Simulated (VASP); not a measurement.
# Na7N3: single point with PBE

The system is Na7N3.

```
Na N
1.0
     3.58364    2.06902    9.19049
    -3.58364    2.06902    9.19049
     0.00000   -4.13804    9.19049
Na N
7 3
Direct
  0.50000 0.50000 0.50000
  0.22558 0.22558 0.65322
  0.65322 0.22558 0.22558
  0.22558 0.65322 0.22558
  0.77442 0.34678 0.77442
  0.34678 0.77442 0.77442
  0.77442 0.77442 0.34678
  0.41606 0.41606 0.41606
  0.58394 0.58394 0.58394
  0.00000 0.00000 0.00000
```

The cell was generated, and may not be a known phase.

| Quantity | Value |
| --- | --- |
| Program | VASP 6.6.1 |
| Task | single point |
| Functional | PBE |
| Potentials or basis | VASP PAW PBE potentials, release 64 (Na_pv, N) |
| Cutoff | 520 eV |
| k mesh | 3 × 3 × 3 |
| Occupations | gaussian, width 0.1 eV |
| Spin | collinear spin, ferromagnetic start |
| Starting moments | [0.0, 0.0, 0.0, 0.0, 0.0, 0.0, 0.0, 1.0, 1.0, 1.0] μB |

```yaml
Pressure: 0.4 GPa
Largest_force: 1.078 eV/Å
Net_moment: 2.06 μB per cell
Site_moments: Na -0.00, -0.01 (each value once); N +0.56, +0.46 (each value once) μB
Valence_electrons_inside_the_program's_atomic_spheres: Na 6.05, 6.09 (each value once); N 3.49, 3.44 (each value once)
```

Forces on the atoms (eV/Å):
```
Na   0.000  0.000  0.000
Na   0.000 -1.045  0.264
Na   0.905  0.523  0.264
Na  -0.905  0.523  0.264
Na   0.905 -0.523 -0.264
Na  -0.905 -0.523 -0.264
Na   0.000  1.045 -0.264
N    0.000  0.000  0.088
N    0.000  0.000 -0.088
N    0.000  0.000  0.000
```

Stress tensor (GPa, compression positive):
```
0.59 0.00 0.00
0.00 0.59 0.00
0.00 0.00 0.11
```

Levels at points of the mesh, in eV from the Fermi level:
Spin up:
| k point | band 31 | band 32 | band 33 | band 34 | band 35 | band 36 |
| --- | --- | --- | --- | --- | --- | --- |
| (0.00, 0.00, 0.00) | -0.96 | -0.96 | -0.80 | -0.05 | 2.34 | 2.59 |
Spin down:
```
           k point  band 27  band 28  band 29  band 30  band 31  band 32  band 33  band 34  band 35  band 36
(0.00, 0.00, 0.00)    -0.81    -0.38    -0.12    -0.12    -0.09    -0.01     0.06     0.06     2.28     2.51
```

It took 16 min on 1 thread of Intel(R) Xeon(R) Platinum 8259CL CPU @ 2.50GHz (Skylake/Cascade Lake), on a shared host, peak memory 1.4 GiB.

Caveat: a moment this small can come from the mesh or the smearing; forces of over 1 eV/Å act on the atoms, so gaps and moduli don't describe the material at rest.
